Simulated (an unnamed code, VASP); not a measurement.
## Two plane-wave programs on Bi

```
Bi
1.0
     4.47092    0.00000    0.00000
    -2.23546    3.87193    0.00000
     0.00000    0.00000   12.18387
Bi
2
Direct
  0.33333 0.66667 0.25000
  0.66667 0.33333 0.75000
```

Change from the starting cell: strain -0.015 along x and y, +0.030 along z, atoms carried along.

Alike in both runs: task single point; functional PBEsol; k mesh 12 × 12 × 4; occupations gaussian, width 0.15 eV; no spin polarisation.

|  | VASP | unnamed code |
| --- | --- | --- |
| version | VASP 6.6.1 | unnamed code |
| potentials or method | VASP PAW PBE potentials, release 64 (Bi_d) | scalar-relativistic, plane waves, PAW |
| plane-wave cutoff (eV) | 520 | 420 |
| valence electrons in the cell | 30 | 30 |

The unnamed code gave:

* gap on the k mesh at the Fermi level (eV): none
* pressure (GPa): -3.5
* traceless stress, the component that is largest in VASP (GPa): 3.29

Task: Which values does VASP return?

Result: gap on the k mesh at the Fermi level (eV): none; pressure (GPa): -3.6; traceless stress, the component that is largest in VASP (GPa): 3.29.

VASP's potentials were made for PBE, not for PBEsol. A gap of «none» marks a metal or a gap that the smearing closes.

Neither program's run includes spin-orbit coupling.
